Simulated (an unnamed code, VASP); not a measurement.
**One calculation of Te2Mo, two programs**

The input INCAR:

```
SYSTEM = Te2Mo
  ALGO = Normal
  DIPOL = 0.5 0.5 0.285
  EDIFF = 1E-7
  ENCUT = 520
  GGA = PE
  IDIPOL = 3
  ISIF = 2
  ISMEAR = 0
  LASPH = .True.
  LCHARG = .True.
  LDIPOL = .True.
  LELF = .True.
  LREAL = .False.
  LVACPOTAV = .True.
  LVHAR = .True.
  LWAVE = .False.
  NBANDS = 20
  NELM = 60
  PREC = Accurate
  SIGMA = 0.01
```

KPOINTS

```
k-points
0
Gamma
  6 6 1
  0 0 0
```

File POSCAR:

```
Te2Mo
1.0
    3.5613614769      0.0000000000      0.0000000000
   -1.7806807384      3.0842295110      0.0000000000
    0.0000000000      0.0000000000     31.5341825584
Mo Te
1 2
Direct
    0.3333333333      0.6666666667      0.2854045759
    0.6666666667      0.3333333333      0.3421377290
    0.6666666667      0.3333333333      0.2286714228
```

Input for the unnamed code:

```yaml
crystal:
  lattice:
    - [3.5613614769, 0.0, 0.0]
    - [-1.7806807384, 3.084229511, 0.0]
    - [0.0, 0.0, 31.5341825584]
  atoms:
    - { symbol: Mo, position: [0.3333333333, 0.6666666667, 0.2854045759] }
    - { symbol: Te, position: [0.6666666667, 0.3333333333, 0.342137729] }
    - { symbol: Te, position: [0.6666666667, 0.3333333333, 0.2286714228] }
  periodic: [true, true, false]
kpoints:
  mp_grid: { grid: [6, 6, 1] }
hamiltonian:
  xc: pbe
scf:
  occupations: { method: fixed }
  n_extra_bands: 4
output:
  forces: true
  stress: true
  eigenvalues: true
```

Alike in both runs: task single point; functional PBE; k mesh 6 × 6 × 1; no spin polarisation.

|  | VASP | unnamed code |
| --- | --- | --- |
| version | VASP 6.6.1 | unnamed code |
| potentials or method | VASP PAW PBE potentials, release 64 (Mo_sv, Te) | plane waves, PAW |
| plane-wave cutoff (eV) | 520 | 420 |
| occupations | gaussian, width 0.01 eV | fixed |
| valence electrons in the cell | 26 | 46 |

|  | VASP | unnamed code | unnamed code less VASP |
| --- | --- | --- | --- |
| gap on the k mesh at the Fermi level (eV) | 1.04 | 1.04 | +0.001 |
| rms of the force components (eV/Å) | 0.115 | 0.108 | -0.0068 |

Atom by atom the forces differ by 0.007 eV/Å (rms over components). VASP's potentials hold 26 valence electrons a cell and the unnamed code's 46, so a difference there can come from the potentials and not from the codes.

Neither program's run includes spin-orbit coupling.

Cost of the runs:

- unnamed code: 3.1 s of wall time on 4 threads of an Arm Neoverse N1, started by `dft run input.yaml --threads 4 --pin off --max-ram 4608MiB --backend cpu --events-out ev --progress --plain --runs-dir out`.

Each time is that of a single run on a host shared with other jobs, which can slow it. A time includes anything else that the run computed. The unnamed code was a development build. These times show the scale of the cost.
